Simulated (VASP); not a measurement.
SmNb:

```
Sm Nb
1.0
     3.92414    0.00000    0.00000
    -1.96207    3.39840    0.00000
     0.00000    0.00000   13.29781
Sm Nb
4 4
Cartesian
  0.0000 2.2656 5.1084
  1.9621 1.1328 11.7573
  1.9621 1.1328 8.1895
  0.0000 2.2656 1.5406
  1.9621 1.1328 3.3245
  0.0000 2.2656 9.9734
  0.0000 0.0000 6.6489
  0.0000 0.0000 0.0000
```

The cell was generated, and may not be a known phase.

| Quantity | Value |
| --- | --- |
| Program | VASP 6.6.1 |
| Task | relaxation of cell and atoms |
| Functional | PBE |
| Potentials or basis | VASP PAW PBE potentials, release 64 (Sm_3, Nb_sv), 4f in core |
| Cutoff | 500 eV |
| k mesh | 5 × 5 × 2 |
| Occupations | gaussian, width 0.2 eV |
| Spin | no spin polarisation |

At the start: pressure 15.1 GPa; volume 22.17 Å³/atom.

Question: Where does the relaxation end?

Answer: Over 10 steps the energy falls by 909.8 meV/atom and the volume is 23.67 Å³/atom (+6.8 %); space group P6_3/mmc (No. 194, to 0.1 Å) before and after.

The path:
```
step  energy change (eV)  largest force (eV/Å)  pressure (GPa)  volume (Å³)
   1              0.0000                0.9803           15.10       177.34
   2             -1.4827                0.3090           -4.80       236.39
   3             -1.7455                0.4485           -0.86       216.82
   4             -2.2363                0.4741           -1.59       216.62
   5             -4.2986                0.0859           -3.82       213.40
   6             -6.7674                1.1316           -1.51       196.72
   7             -6.9164                0.6174            1.38       183.78
   8             -7.0377                0.8190            0.23       188.73
   9             -7.2371                0.3504           -0.01       189.11
  10             -7.2781                0.0348            0.00       189.38
```

Final structure:
```cif
data_structure
_symmetry_space_group_name_H-M 'P 1'
_symmetry_Int_Tables_number 1
_cell_length_a 3.2769
_cell_length_b 3.2769
_cell_length_c 20.3638
_cell_angle_alpha 90.000
_cell_angle_beta 90.000
_cell_angle_gamma 120.000
_cell_volume 189.38
loop_
_atom_site_label
_atom_site_type_symbol
_atom_site_fract_x
_atom_site_fract_y
_atom_site_fract_z
_atom_site_occupancy
Sm1 Sm 0.33333 0.66667 0.37574 1
Sm2 Sm 0.66667 0.33333 0.87574 1
Sm3 Sm 0.66667 0.33333 0.62426 1
Sm4 Sm 0.33333 0.66667 0.12426 1
Nb1 Nb 0.66667 0.33333 0.25000 1
Nb2 Nb 0.33333 0.66667 0.75000 1
Nb3 Nb 0.00000 0.00000 0.50000 1
Nb4 Nb 0.00000 0.00000 0.00000 1
```

Caveat: the k points lie up to 0.44 Å⁻¹ apart in the final cell; a cell axis changed by over 15 % at a fixed basis, so the end point is rough; the relaxation stopped at a loose force limit of 0.08 eV/Å, so its end isn't a converged minimum.

The PBE cell relaxation behind this (8 atoms in its input) needed 13 min of wall time on one MPI rank of Intel Xeon 6975P-C (Granite Rapids). The command was `mpirun -np 1 vasp_std > vasp.out`. The host was shared, so the time is rough.
